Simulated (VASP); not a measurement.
# NaCl (Fm-3m) in VASP: further runs

NaCl is run at these levels: PBE, PBEsol; tasks: elastic constants, vibrations by perturbation theory.

All numbers are computed with VASP 6.6.1; they aren't measurements. Logs are shortened: lines on timing, memory, paths and dates and some standing lists are left out, and cuts for length are marked.

**1. The cell of the first run**

The structure is cubic, space group Fm-3m (No. 225). The conventional cell has a = 5.588 Å, b = 5.588 Å, c = 5.588 Å, α = 90.00°, β = 90.00°, γ = 90.00°. Within 3.7 Å of Cl (site symmetry m-3m) lie 6 Na at 2.79 Å. Na (site symmetry m-3m) has 6 Cl at 2.79 Å within 3.7 Å.

**2. Elastic constants, PBE**

File INCAR:

```
SYSTEM = NaCl
  PREC = Accurate
  ENCUT = 600
  EDIFF = 1E-8
  ISMEAR = -1
  SIGMA = 0.05
  LREAL = .FALSE.
  LASPH = .TRUE.
  NELM = 100
  ALGO = Normal
  ISIF = 3
  LWAVE = .FALSE.
  LCHARG = .FALSE.
  GGA = PE
  IBRION = 6
  NFREE = 2
  POTIM = 0.015
  NSW = 1
```

File KPOINTS:

```
Automatic mesh
0
G
  6 6 6
  0 0 0
```

File POSCAR:

```
NaCl
1.0
    0.0000000000      2.7940632177      2.7940632177
    2.7940632177      0.0000000000      2.7940632177
    2.7940632177      2.7940632177      0.0000000000
Cl Na
1 1
Direct
    0.5000000000      0.5000000000      0.5000000000
    0.0000000000      0.0000000000      0.0000000000
```

Potentials or basis: VASP PAW PBE potentials, release 64 (Cl, Na_pv).

On the command line:

```console
$ cat potpaw_PBE.64/Cl/POTCAR potpaw_PBE.64/Na_pv/POTCAR > POTCAR
$ mpirun -np 1 vasp_std > vasp.out
```

OUTCAR:

```text
SYSTEM = NaCl
   PREC = Accurate
   ENCUT = 600
   EDIFF = 1E-8
   ISMEAR = -1
   LREAL = .FALSE.
   LASPH = .TRUE.
   NELM = 100
   ISIF = 3
   GGA = PE
   IBRION = 6
   NFREE = 2
   POTIM = 0.015
   NSW = 1

 ion  position               nearest neighbor table
   1  0.500  0.500  0.500-
   2  0.000  0.000  0.000-

  LATTYP: Found a face centered cubic cell.
 ALAT       =     5.5881264354

  Lattice vectors:

 A1 = (   0.0000000000,   2.7940632177,   2.7940632177)
 A2 = (   2.7940632177,   0.0000000000,   2.7940632177)
 A3 = (   2.7940632177,   2.7940632177,   0.0000000000)

Analysis of symmetry for initial positions (statically):
=====================================================================
 Subroutine PRICEL returns:
 Original cell was already a primitive cell.

 Routine SETGRP: Setting up the symmetry group for a
 face centered cubic supercell.

 Subroutine GETGRP returns: Found 48 space group operations
 (whereof 48 operations were pure point group operations)
 out of a pool of 48 trial point group operations.

The static configuration has the point symmetry O_h .

Analysis of symmetry for dynamics (positions and initial velocities):
=====================================================================
 Subroutine PRICEL returns:
 Original cell was already a primitive cell.

 Routine SETGRP: Setting up the symmetry group for a
 face centered cubic supercell.

 Subroutine GETGRP returns: Found 48 space group operations
 (whereof 48 operations were pure point group operations)
 out of a pool of 48 trial point group operations.

The dynamic configuration has the point symmetry O_h .

 Subroutine INISYM returns: Found 48 space group operations
 (whereof 48 operations are pure point group operations),
 and found     1 'primitive' translations

[... 660 lines left out ...]
      5      -1.9543      2.00000
      6      -1.8483      2.00000
      7      -1.0149      2.00000
      8       8.0430      0.00000
      9       8.9115      0.00000
     10       9.7303      0.00000
     11      11.8690      0.00000

 [... further k-points ...]

------------------------ aborting loop because EDIFF is reached ----------------------------------------

  FORCE on cell =-STRESS in cart. coord.  units (eV):
  Direction    XX          YY          ZZ          XY          YZ          ZX
  --------------------------------------------------------------------------------------
  -------------------------------------------------------------------------------------
  Total        0.4268759      0.4239161      0.4239161     -0.0000000      0.0000000      0.0000000
  in kB       15.6773836     15.5686799     15.5686799     -0.0000000      0.0000000      0.0000000
  external PRESSURE =      15.6049144 kB  Pullay stress =       0.0000000 kB
[... 17 lines left out ...]
  FREE ENERGIE OF THE ION-ELECTRON SYSTEM (eV)
  ---------------------------------------------------
  free  energy   TOTEN  =        -6.7659191849 eV

  energy  without entropy=       -6.7659191849  energy(sigma->0) =       -6.76591918

 INTERNAL STRAIN TENSORS FROM STRAINED CELLS
 ============================================

 INTERNAL STRAIN TENSOR FOR ION    1 for displacements in x,y,z  (eV/Angst):
          X           Y           Z          XY          YZ          ZX
  --------------------------------------------------------------------------------
  x     0.00000    -0.00000     0.00000     0.00000     0.00000    -0.00000
  y     0.00000     0.00000    -0.00000    -0.00000    -0.00000     0.00000
  z     0.00000     0.00000    -0.00000     0.00000     0.00000     0.00000

 INTERNAL STRAIN TENSORS FROM DISPLACED ATOMS
 ============================================

 INTERNAL STRAIN TENSOR FOR ION    1 for displacements in x,y,z  (eV/Angst):
          X           Y           Z          XY          YZ          ZX
  --------------------------------------------------------------------------------
  x     0.00000     0.00000     0.00000     0.00000     0.00000     0.00000
  y     0.00000     0.00000     0.00000     0.00000     0.00000     0.00000
  z     0.00000     0.00000     0.00000     0.00000     0.00000     0.00000

 INTERNAL STRAIN TENSOR FOR ION    2 for displacements in x,y,z  (eV/Angst):
          X           Y           Z          XY          YZ          ZX
  --------------------------------------------------------------------------------
  x     0.00000     0.00000     0.00000     0.00000     0.00000     0.00000
  y     0.00000     0.00000     0.00000     0.00000     0.00000     0.00000
  z     0.00000     0.00000     0.00000     0.00000     0.00000     0.00000

 Eigenvectors and eigenvalues of the dynamical matrix
 ----------------------------------------------------

   1 f  =    5.284001 THz    33.200356 2PiTHz  176.255291 cm-1    21.852861 meV
             X         Y         Z           dx          dy          dz
      2.794063  2.794063  2.794063    -0.623688   -0.000000   -0.000000
      0.000000  0.000000  0.000000     0.781673    0.000000    0.000000
[... 21 lines left out ...]
   6 f/i=    0.023756 THz     0.149264 2PiTHz    0.792420 cm-1     0.098248 meV
             X         Y         Z           dx          dy          dz
      2.794063  2.794063  2.794063     0.000000    0.000000    0.781673
      0.000000  0.000000  0.000000     0.000000    0.000000    0.623688

--------------------------------------------------------------------------------------------------------

 ELASTIC MODULI CONTR FROM IONIC RELAXATION (kBar)
 Direction    XX          YY          ZZ          XY          YZ          ZX
 --------------------------------------------------------------------------------
 XX           0.0000      0.0000      0.0000      0.0000      0.0000      0.0000
 YY           0.0000      0.0000      0.0000      0.0000      0.0000      0.0000
 ZZ           0.0000      0.0000      0.0000      0.0000      0.0000      0.0000
 XY           0.0000      0.0000      0.0000      0.0000      0.0000      0.0000
 YZ           0.0000      0.0000      0.0000      0.0000      0.0000      0.0000
 ZX           0.0000      0.0000      0.0000      0.0000      0.0000      0.0000
 --------------------------------------------------------------------------------

 TOTAL ELASTIC MODULI (kBar)
 Direction    XX          YY          ZZ          XY          YZ          ZX
 --------------------------------------------------------------------------------
 XX         623.5992    127.5622    127.5622     -0.0000      0.0000      0.0000
 YY         127.5622    623.5992    127.5622      0.0000     -0.0000      0.0000
 ZZ         127.5622    127.5622    623.5992      0.0000     -0.0000     -0.0000
 XY          -0.0000      0.0000      0.0000    127.2251      0.0000      0.0000
 YZ           0.0000     -0.0000     -0.0000      0.0000    127.2251      0.0000
 ZX           0.0000      0.0000     -0.0000      0.0000      0.0000    127.2251
 --------------------------------------------------------------------------------
```

stdout:

```text
POSCAR found type information on POSCAR ClNa
 POSCAR found :  2 types and       2 ions
 scaLAPACK will be used
 LDA part: xc-table for (Slater+PW92), standard interpolation
 POSCAR, INCAR and KPOINTS ok, starting setup
 FFT: planning ... GRIDC
 FFT: planning ... GRID_SOFT
 FFT: planning ... GRID
 WAVECAR not read
 entering main loop
 Found     2 degrees of freedom:
 Adding 6 more for cell shape distortion
 Finite differences POTIM= 0.01500 DOF=   8
 bond charge predicted
 Finite differences progress:
 bond charge predicted
 Finite differences progress:
 bond charge predicted
 Finite differences progress:
 bond charge predicted
 Finite differences progress:
 bond charge predicted
 Finite differences progress:
 bond charge predicted
 Finite differences progress:
 bond charge predicted
 Finite differences progress:
 bond charge predicted
 Finite differences progress:
 bond charge predicted
 Finite differences progress:
 bond charge predicted
 Finite differences progress:
 bond charge predicted
 Finite differences progress:
 bond charge predicted
 Finite differences progress:
 bond charge predicted
 Finite differences progress:
 bond charge predicted
 Finite differences progress:
 bond charge predicted
 Finite differences progress:
 bond charge predicted
 Finite differences progress:
```

Wall time 3.8 min (1 thread of Intel Xeon Platinum 8259CL at 2.50GHz (Skylake/Cascade Lake), shared host); peak memory 0.21 GiB.

What came out:

| Quantity | Value |
| --- | --- |
| Elastic constants C11, C12, C44 | 64, 14, 13 GPa |
| Voigt bulk modulus | 31 GPa |
| Highest phonon frequency at Γ, LO-TO splitting left out | 176 cm⁻¹ |

Phonon frequencies in cm⁻¹ (negative: imaginary):
```
              q point           frequencies
(0.000, 0.000, 0.000)  -1 -1 -1 176 176 176
```

Elastic tensor in Voigt notation (GPa, in the Cartesian axes of the cell as first typed):
```
64 14 14  0  0  0
14 64 14  0  0  0
14 14 64  0  0  0
 0  0  0 13  0  0
 0  0  0  0 13  0
 0  0  0  0  0 13
```

Clamped-ion elastic tensor (GPa):
```
64 14 14  0  0  0
14 64 14  0  0  0
14 14 64  0  0  0
 0  0  0 13  0  0
 0  0  0  0 13  0
 0  0  0  0  0 13
```

Note on the elastic constants: the cell is under a pressure of 1.6 GPa, the mean of the first three numbers on OUTCAR's first "in kB" line. That line isn't among those quoted here. VASP's IBRION = 6 tables leave the pressure out of the nine constants of the upper-left block (C11, C12, …, C33). This is a convention, and it matters only for a stressed cell: the moduli and the test of stability need the slopes of stress against strain, which include it. So 1.6 GPa was added to those nine, and the others, such as C44, are unchanged. That makes C11 64 GPa in place of 62, and the Voigt bulk modulus 31 GPa in place of 29. The table in the OUTCAR excerpt is as VASP printed it.

Caveat: the cell is under stress, which shifts elastic constants.

**3. Vibrations by perturbation theory, PBEsol**

File INCAR:

```
ALGO = Normal
EDIFF = 1E-8
ENCUT = 520
GGA = PS
IBRION = 8
ISIF = 2
ISMEAR = -1
LASPH = True
LCHARG = False
LREAL = False
LWAVE = False
NBANDS = 14
NELM = 80
NSW = 1
PREC = Accurate
SIGMA = 0.05
```

File KPOINTS:

```
k-points
0
Gamma
  6 6 6
```

POSCAR is that of step 2.

Potentials or basis: VASP PAW PBE potentials, release 64 (Cl, Na_pv).

On the command line:

```console
$ cat potpaw_PBE.64/Cl/POTCAR potpaw_PBE.64/Na_pv/POTCAR > POTCAR
$ mpirun -np 1 vasp_std > vasp.out
```

OUTCAR:

```text
EDIFF = 1E-8
   ENCUT = 520
   GGA = PS
   IBRION = 8
   ISIF = 2
   ISMEAR = -1
   LASPH = True
   LREAL = False
   NELM = 80
   NSW = 1
   PREC = Accurate

 ion  position               nearest neighbor table
   1  0.500  0.500  0.500-
   2  0.000  0.000  0.000-

  LATTYP: Found a face centered cubic cell.
 ALAT       =     5.5881264354

  Lattice vectors:

 A1 = (   0.0000000000,   2.7940632177,   2.7940632177)
 A2 = (   2.7940632177,   0.0000000000,   2.7940632177)
[... 514 lines left out ...]
               1X          1Y          1Z          2X          2Y          2Z
  1X    -1.499768    0.000000    0.000000    1.499768    0.000000    0.000000
  1Y     0.000000   -1.499768    0.000000    0.000000    1.499768    0.000000
  1Z     0.000000    0.000000   -1.499768    0.000000    0.000000    1.499768
  2X     1.515397    0.000000    0.000000   -1.515397    0.000000    0.000000
  2Y     0.000000    1.515397    0.000000    0.000000   -1.515397    0.000000
  2Z     0.000000    0.000000    1.515397    0.000000    0.000000   -1.515397

 Eigenvectors and eigenvalues of the dynamical matrix
 ----------------------------------------------------

   1 f  =    5.142838 THz    32.313405 2PiTHz  171.546613 cm-1    21.269060 meV
             X         Y         Z           dx          dy          dz
      2.794063  2.794063  2.794063     0.625224   -0.000000    0.000000
      0.000000  0.000000  0.000000    -0.780445    0.000000    0.000000
[... 21 lines left out ...]
   6 f/i=    0.013008 THz     0.081733 2PiTHz    0.433906 cm-1     0.053798 meV
             X         Y         Z           dx          dy          dz
      2.794063  2.794063  2.794063     0.771323   -0.112589    0.038459
      0.000000  0.000000  0.000000     0.617916   -0.090196    0.030810

--------------------------------------------------------------------------------------------------------

 ELASTIC MODULI CONTR FROM IONIC RELAXATION (kBar)
 Direction    XX          YY          ZZ          XY          YZ          ZX
 --------------------------------------------------------------------------------
 XX           0.0000      0.0000      0.0000      0.0000      0.0000      0.0000
 YY           0.0000      0.0000      0.0000      0.0000      0.0000      0.0000
 ZZ           0.0000      0.0000      0.0000      0.0000      0.0000      0.0000
 XY           0.0000      0.0000      0.0000      0.0000      0.0000      0.0000
 YZ           0.0000      0.0000      0.0000      0.0000      0.0000      0.0000
 ZX           0.0000      0.0000      0.0000      0.0000      0.0000      0.0000
 --------------------------------------------------------------------------------
```

OSZICAR:

```text
N       E                     dE             d eps       ncg     rms          rms(c)
DAV:   1     0.103062722421E+03    0.10306E+03   -0.70207E+03   448   0.100E+03
DAV:   2     0.148304315056E+01   -0.10158E+03   -0.94814E+02   502   0.274E+02
DAV:   3    -0.701297727884E+01   -0.84960E+01   -0.84354E+01   568   0.735E+01
DAV:   4    -0.715544658509E+01   -0.14247E+00   -0.14241E+00   532   0.102E+01
[... 44 lines left out ...]
RMM:   8    -0.162388919986E+00   -0.11006E-05   -0.22668E-08  1657   0.718E-04    0.722E-05
RMM:   9    -0.162389153825E+00   -0.23384E-06   -0.58025E-09  1841   0.390E-04    0.253E-05
RMM:  10    -0.162389078194E+00    0.75631E-07    0.15318E-09  1805   0.221E-04    0.576E-06
RMM:  11    -0.162389096189E+00   -0.17995E-07    0.91824E-09  1944   0.152E-04    0.496E-06
RMM:  12    -0.162389104590E+00   -0.84019E-08    0.34078E-09  1728   0.113E-04    0.298E-06
 Linear response finished
```

stdout:

```text
POSCAR found type information on POSCAR ClNa
 POSCAR found :  2 types and       2 ions
 scaLAPACK will be used
 -----------------------------------------------------------------------------
|                                                                             |
|                                                                             |
|     You enforced a specific xc type in the INCAR file but a different       |
|     I HOPE YOU KNOW WHAT YOU ARE DOING!                                     |
|                                                                             |
 -----------------------------------------------------------------------------

 LDA part: xc-table for (Slater+PW92), standard interpolation
 POSCAR, INCAR and KPOINTS ok, starting setup
 FFT: planning ... GRIDC
 FFT: planning ... GRID_SOFT
 FFT: planning ... GRID
 WAVECAR not read
 entering main loop
 Linear response reoptimize wavefunctions to high precision
 Linear response DOF=           2
 Linear response progress:
 first order change of Fermi-energy   0.54597E-04
 force on displaced ion       1 direction 1 :  -1.500   0.000   0.000
 Linear response progress:
 first order change of Fermi-energy  -0.21891E-04
 force on displaced ion       2 direction 1 :  -1.515   0.000   0.000
 Linear response finished
```

Wall time 2.5 min (1 thread of Intel Xeon 8259CL, shared host); peak memory 0.21 GiB.

Results:

| Property | Result |
| --- | --- |
| Highest phonon frequency at Γ, LO-TO splitting left out | 172 cm⁻¹ |

Phonon frequencies in cm⁻¹ (negative: imaginary):
| q point | frequencies |
| --- | --- |
| (0.000, 0.000, 0.000) | 0 0 0 172 172 172 |

Caveat: the PAW data sets were made with another functional, which shifts forces and pressure a little.

**4. Elastic constants, PBEsol**

File INCAR:

```
PREC = Accurate ; ENCUT = 600
EDIFF = 1E-8 ; ISMEAR = -1
SIGMA = 0.05 ; LREAL = False
LASPH = True ; NELM = 100
ALGO = Normal ; ISIF = 3
LWAVE = False ; LCHARG = True
GGA = PS ; NBANDS = 14
IBRION = 6 ; NFREE = 2
POTIM = 0.015 ; NSW = 1
```

File KPOINTS:

```
Automatic mesh
0
Gamma
  6 6 6
```

POSCAR is that of step 3.

On the command line:

```console
$ cat potpaw_PBE.64/Cl/POTCAR potpaw_PBE.64/Na_pv/POTCAR > POTCAR
$ mpirun -np 1 vasp_std > vasp.out
```

Run time: 7.2 min. Hardware: 1 thread of Intel Xeon 8259CL, shared host; peak memory 0.23 GiB.

The run converged. Its results:

```
Elastic constants C11, C12, C44                         : 58, 12, 12 GPa
Voigt bulk modulus                                      : 27 GPa
Highest phonon frequency at Γ, LO-TO splitting left out : 172 cm⁻¹
```

Phonon frequencies in cm⁻¹ (negative: imaginary):
| q point | frequencies |
| --- | --- |
| (0.000, 0.000, 0.000) | 0 0 0 172 172 172 |

Elastic tensor in Voigt notation (GPa, in the Cartesian axes of the cell as first typed):
```
58 12 12  0  0  0
12 58 12  0  0  0
12 12 58  0  0  0
 0  0  0 12  0  0
 0  0  0  0 12  0
 0  0  0  0  0 12
```

Clamped-ion elastic tensor (GPa):
```
58 12 12  0  0  0
12 58 12  0  0  0
12 12 58  0  0  0
 0  0  0 12  0  0
 0  0  0  0 12  0
 0  0  0  0  0 12
```

Caveat: the PAW data sets were made with another functional, which shifts forces and pressure a little.
